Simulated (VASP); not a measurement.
# B (Imma) in VASP: single point with PBE

Aim: the single point of B with PBE.

All numbers are computed with VASP 6.6.1; they aren't measurements. Logs are shortened: lines on timing, memory, paths and dates and some standing lists are left out, and cuts for length are marked.

## (1) The cell of the first run

The structure is orthorhombic, space group Imma (No. 74). Conventional cell: a = 2.844 Å, b = 2.887 Å, c = 4.052 Å, α = 90.00°, β = 90.00°, γ = 90.00°. B (site symmetry mm2) has 4 B at 1.75 to 1.76 Å within 2.3 Å.

This isn't the form of B at room conditions, which is rhombohedral.

## (2) Single point, PBE (xy shear strain of +1.5 %)

INCAR reads:

```
SYSTEM = B
  PREC = Accurate
  ENCUT = 500
  EDIFF = 1E-6
  ISMEAR = -1
  SIGMA = 0.05
  LREAL = .False.
  LASPH = .True.
  NELM = 120
  ALGO = Normal
  ISIF = 2
  LWAVE = .False.
  LCHARG = .False.
  GGA = PE
  NBANDS = 10
  GGA_COMPAT = .False.
```

KPOINTS reads:

```
regular mesh
0
Gamma
  16 16 16
  0 0 0
```

POSCAR reads:

```
B
1.0
    0.0151960232      2.0261364330      2.0261364330
    2.0261364330      0.0151960232      2.0261364330
    2.0413324563      2.0413324563      0.0000000000
B
2
Direct
    0.0000000000      0.0000000000      0.0000000000
    0.2500000000      0.2500000000      0.2500000000
```

Potentials or basis: VASP PAW PBE potentials, release 64 (B).

Run with:

```bash
cat potpaw_PBE.64/B/POTCAR > POTCAR
mpirun -np 1 vasp_std > vasp.out
```

OUTCAR:

```text
SYSTEM = B
   PREC = Accurate
   ENCUT = 500
   EDIFF = 1E-6
   ISMEAR = -1
   LREAL = .False.
   LASPH = .True.
   NELM = 120
   ISIF = 2
   GGA = PE

 ion  position               nearest neighbor table
   1  0.000  0.000  0.000-   2 1.75   2 1.75   2 1.76   2 1.76
   2  0.250  0.250  0.250-   1 1.75   1 1.75   1 1.76   1 1.76

  LATTYP: Found a body centered orthorhombic cell.
 ALAT       =     2.8438992007
 B/A-ratio  =     1.0151133501
 C/A-ratio  =     1.4249003147

  Lattice vectors:

 A1 = (   2.0261364331,   0.0151960233,  -2.0261364330)
 A2 = (  -2.0261364330,  -0.0151960232,  -2.0261364330)
 A3 = (   0.0151960232,   2.0261364330,   2.0261364330)

Analysis of symmetry for initial positions (statically):
=====================================================================
 Subroutine PRICEL returns:
 Original cell was already a primitive cell.

 Routine SETGRP: Setting up the symmetry group for a
 body centered orthorhombic supercell.

 Subroutine GETGRP returns: Found  8 space group operations
 (whereof  4 operations were pure point group operations)
 out of a pool of  8 trial point group operations.

The static configuration has the point symmetry C_2v.
 The point group associated with its full space group is D_2h.

Analysis of symmetry for dynamics (positions and initial velocities):
=====================================================================
 Subroutine PRICEL returns:
 Original cell was already a primitive cell.

 Routine SETGRP: Setting up the symmetry group for a
 body centered orthorhombic supercell.

 Subroutine GETGRP returns: Found  8 space group operations
 (whereof  4 operations were pure point group operations)
 out of a pool of  8 trial point group operations.

The dynamic configuration has the point symmetry C_2v.
 The point group associated with its full space group is D_2h.

 Subroutine INISYM returns: Found  8 space group operations
 (whereof  4 operations are pure point group operations),
 and found     1 'primitive' translations

----------------------------------------------------------------------------------------

                                     Primitive cell

  volume of cell :      16.6346

  direct lattice vectors                    reciprocal lattice vectors
     0.015196023  2.026136433  2.026136433    -0.248639889  0.248639889  0.246775090
     2.026136433  0.015196023  2.026136433     0.248639889 -0.248639889  0.246775090
     2.041332456  2.041332456  0.000000000     0.244938054  0.244938054 -0.246775090

  length of vectors
     2.865429917  2.865429917  2.886880045     0.429582976  0.429582976  0.425308413

  position of ions in fractional coordinates (direct lattice)
     0.000000000  0.000000000  0.000000000
     0.250000000  0.250000000  0.250000000

  ion indices of the primitive-cell ions
   primitive index   ion index
                 1           1
                 2           2

----------------------------------------------------------------------------------------

 KPOINTS: regular mesh

Automatic generation of k-mesh.
 Grid dimensions read from file:
 generate k-points for:   16   16   16

 Generating k-lattice:

  Cartesian coordinates                     Fractional coordinates (reciprocal lattice)
    -0.015539993  0.015539993  0.015423443     0.062500000 -0.000000000  0.000000000
     0.015539993 -0.015539993  0.015423443    -0.000000000  0.062500000  0.000000000
     0.015308628  0.015308628 -0.015423443    -0.000000000 -0.000000000  0.062500000

  Length of vectors
     0.026848936  0.026848936  0.026581776

  Shift w.r.t. Gamma in fractional coordinates (k-lattice)
     0.000000000  0.000000000  0.000000000

 Subroutine IBZKPT returns following result:
 ===========================================

 Found    621 irreducible k-points:

 Following reciprocal coordinates:
            Coordinates               Weight
  0.000000  0.000000  0.000000      1.000000
  0.062500  0.000000  0.000000      4.000000
  0.125000  0.000000  0.000000      4.000000
  0.187500  0.000000  0.000000      4.000000
  0.250000  0.000000  0.000000      4.000000
  0.312500  0.000000  0.000000      4.000000
[... 16 lines left out ...]
 -0.125000  0.062500  0.000000      4.000000
 -0.062500  0.062500  0.000000      2.000000
 [... further k-points ...]
   k-points           NKPTS =    621   k-points in BZ     NKDIM =    621   number of bands    NBANDS=     10
   number of dos      NEDOS =    301   number of ions     NIONS =      2
   total plane-waves  NPLWV =  13824
   dimension x,y,z NGX =    24 NGY =   24 NGZ =   24
   dimension x,y,z NGXF=    48 NGYF=   48 NGZF=   48
   ions per type =               2
   NGX,Y,Z   is equivalent  to a cutoff of  13.92, 13.92, 13.82 a.u.
   NGXF,Y,Z  is equivalent  to a cutoff of  27.85, 27.85, 27.64 a.u.
 SYSTEM =  B
   PREC   = accura    normal or accurate (medium, high low for compatibility)
   ISTART =      0    job   : 0-new  1-cont  2-samecut
   ICHARG =      2    charge: 1-file 2-atom 10-const
   ISPIN  =      1    spin polarized calculation?
   LNONCOLLINEAR =      F non collinear calculations
   LSORBIT =      F    spin-orbit coupling
   LASPH  =      T    aspherical Exc in radial PAW
   ENCUT  =  500.0 eV  36.75 Ry    6.06 a.u.   5.22  5.22  5.26*2*pi/ulx,y,z
   NELM   =    120;   NELMIN=  2; NELMDL= -5     # of ELM steps
   EDIFF  = 0.1E-05   stopping-criterion for ELM
   LREAL  =      F    real-space projection
   EDIFFG = 0.1E-04   stopping-criterion for IOM
   NSW    =      0    number of steps for IOM
   IBRION =     -1    ionic relax: 0-MD 1-quasi-New 2-CG
   NFREE  =      0    steps in history (QN), initial steepest desc. (CG)
   ISIF   =      2    stress and relaxation
   ISYM   =      2    0-nonsym 1-usesym 2-fastsym
   POTIM  = 0.5000    time-step for ionic-motion
   TEBEG  =    0.0;   TEEND  =   0.0 temperature during run
   PSTRESS=    0.0 pullay stress
   NELECT =       6.0000    total number of electrons
   NUPDOWN=      -1.0000    fix difference up-down
   EMIN   =  10.00;   EMAX   =-10.00  energy-range for DOS
   EFERMI =   0.00;   METHOD = LEGACY
   ISMEAR =    -1;   SIGMA  =   0.05  broadening in eV -4-tet -1-fermi 0-gaus
   EFERMI_NEDOS =   21; number of points for ismear=-14 and -15
   IALGO  =     38    algorithm
   IMIX   =      4    mixing-type and parameters
     AMIX     =   0.40;   BMIX     =  1.00
     AMIX_MAG =   1.60;   BMIX_MAG =  1.00
  volume/ion in A,a.u.               =       8.32        56.13
  Fermi-wavevector in a.u.,A,eV,Ry     =   1.165346  2.202184 18.477122  1.358030
  Thomas-Fermi vector in A             =   2.301872
   LORBIT       =      0    0 simple, 1 ext, 2 COOP (PROOUT), +10 PAW based schemes
   GGA     = PE    functional components
   LHFCALC =     F    Hartree Fock is set to
   AEXX    =    0.0000 exact exchange contribution
   IVDW    =     0    specifies the selected vdW correction
   LEPSILON=     F    determine dielectric tensor
   LRPA    =     F    only Hartree local field effects (RPA)
 non-spin polarized calculation
  energy-cutoff  :      500.00
  volume of cell :       16.63
 maximum number of plane-waves:       444
 NGX is ok and might be reduce to    24
   NGX = 11   NGY = 11   NGZ = 11

 number of electron       6.0000000 magnetization

 Free energy of the ion-electron system (eV)
  ---------------------------------------------------
  ext. energy  EPLUGINS =         0.00000000
  ---------------------------------------------------
  free energy    TOTEN  =       -11.51802852 eV

  energy without entropy =      -11.51107726  energy(sigma->0) =      -11.51455289

 E-fermi :   3.7570     XC(G=0): -11.1966

 val. band max:        3.7538807471   @ k =   0.2500   0.0625   0.5000
 cond. band min:       3.7588382504   @ k =  -0.2500  -0.3750   0.4375
 fundamental gap:      0.0049575033
 Fermi energy:         3.7569986798

 k-point     1 :       0.0000    0.0000    0.0000
  band No.  band energies     occupation
      1      -9.1228      2.00000
      2       7.7621      0.00000
      3       7.7781      0.00000
      4       7.8030      0.00000
      5      11.7368      0.00000
      6      11.9177      0.00000
      7      12.1162      0.00000
      8      20.2764      0.00000
      9      22.5232      0.00000
     10      26.7183      0.00000

 k-point     2 :       0.0625    0.0000    0.0000
  band No.  band energies     occupation
      1      -9.0373      2.00000
      2       7.1923      0.00000
      3       7.5864      0.00000
      4       7.6125      0.00000
      5      11.9677      0.00000
      6      12.1812      0.00000
      7      12.4718      0.00000
      8      20.2581      0.00000
      9      22.6801      0.00000
     10      25.4208      0.00000

 k-point     3 :       0.1250    0.0000    0.0000
  band No.  band energies     occupation
      1      -8.7811      2.00000
      2       5.8311      0.00000
      3       7.1722      0.00000
      4       7.1984      0.00000
      5      12.5185      0.00000
      6      12.7379      0.00000
      7      13.2178      0.00000
      8      20.2036      0.00000
      9      23.0611      0.00000
     10      24.2007      0.00000

 k-point     4 :       0.1875    0.0000    0.0000
  band No.  band energies     occupation
      1      -8.3553      2.00000
      2       4.1948      0.00031
      3       6.6926      0.00000
      4       6.7134      0.00000
      5      13.1334      0.00000
      6      13.3447      0.00000
      7      13.9395      0.00000
      8      20.1097      0.00000
      9      23.4247      0.00000
     10      23.4930      0.00000
[... 222 lines left out ...]
 k-point    22 :      -0.1875    0.0625    0.0000
  band No.  band energies     occupation
      1      -8.0971      2.00000
      2       3.6360      1.83681
      3       5.7899      0.00000
      4       6.8896      0.00000
      5      12.9659      0.00000
      6      14.0499      0.00000
      7      14.3040      0.00000
      8      19.6622      0.00000
      9      22.3722      0.00000
     10      23.7044      0.00000

 k-point    23 :      -0.1250    0.0625    0.0000
  band No.  band energies     occupation
      1      -8.5799      2.00000
      2       5.2704      0.00000
      3       6.2668      0.00000
      4       7.3367      0.00000
      5      12.3985      0.00000
      6      13.4604      0.00000
      7      13.6720      0.00000
      8      19.9154      0.00000
      9      22.8930      0.00000
     10      23.3442      0.00000

 k-point    24 :      -0.0625    0.0625    0.0000
  band No.  band energies     occupation
      1      -8.8938      2.00000
      2       6.6230      0.00000
      3       6.8598      0.00000
      4       7.6224      0.00000
      5      11.9836      0.00000
      6      12.8152      0.00000
      7      12.9237      0.00000
      8      20.1546      0.00000
      9      22.9290      0.00000
     10      23.9471      0.00000

 [... further k-points ...]

------------------------ aborting loop because EDIFF is reached ----------------------------------------

  FORCE on cell =-STRESS in cart. coord.  units (eV):
  Direction    XX          YY          ZZ          XY          YZ          ZX
  --------------------------------------------------------------------------------------
  -------------------------------------------------------------------------------------
  Total       -0.0004666     -0.0004666      0.0123158     -0.2035248     -0.0000000     -0.0000000
  in kB       -0.0449433     -0.0449433      1.1862061    -19.6027153     -0.0000000     -0.0000000
  external PRESSURE =       0.3654398 kB  Pullay stress =       0.0000000 kB

 VOLUME and BASIS-vectors are now :
 -----------------------------------------------------------------------------
  energy-cutoff  :      500.00
  volume of cell :       16.63
      direct lattice vectors                 reciprocal lattice vectors
     0.015196023  2.026136433  2.026136433    -0.248639889  0.248639889  0.246775090
     2.026136433  0.015196023  2.026136433     0.248639889 -0.248639889  0.246775090
     2.041332456  2.041332456  0.000000000     0.244938054  0.244938054 -0.246775090

 POSITION                                       TOTAL-FORCE (eV/Angst)
 -----------------------------------------------------------------------------------
      0.00000      0.00000      0.00000        -0.000000     -0.000000      0.161881
      1.02067      1.02067      1.01307         0.000000      0.000000     -0.161881
 -----------------------------------------------------------------------------------
    total drift:                               -0.000000      0.000000      0.000000

  FREE ENERGIE OF THE ION-ELECTRON SYSTEM (eV)
  ---------------------------------------------------
  free  energy   TOTEN  =       -11.5180285247 eV

  energy  without entropy=      -11.5110772645  energy(sigma->0) =      -11.51455289
```

Run time: 75 s. Hardware: 1 thread of Intel Xeon 8481C, shared host; peak memory 0.2 GiB.

Results:

```yaml
Free_energy: -11.5180 eV
Pressure: 0.0 GPa
Largest_force: 0.162 eV/Å
Band_gap_on_the_k_mesh: zero (bands 3 and 4 overlap by 7.16 eV)
```

Forces in eV/Å, atoms in the order of the input:
```
B    0.000  0.000  0.162
B    0.000  0.000 -0.162
```

Stress tensor (GPa, compression positive):
```
 0.00 -1.96  0.00
-1.96  0.00  0.00
 0.00  0.00  0.12
```

Caveat: the cell differs from its parent crystal (xy shear strain of +1.5 %).
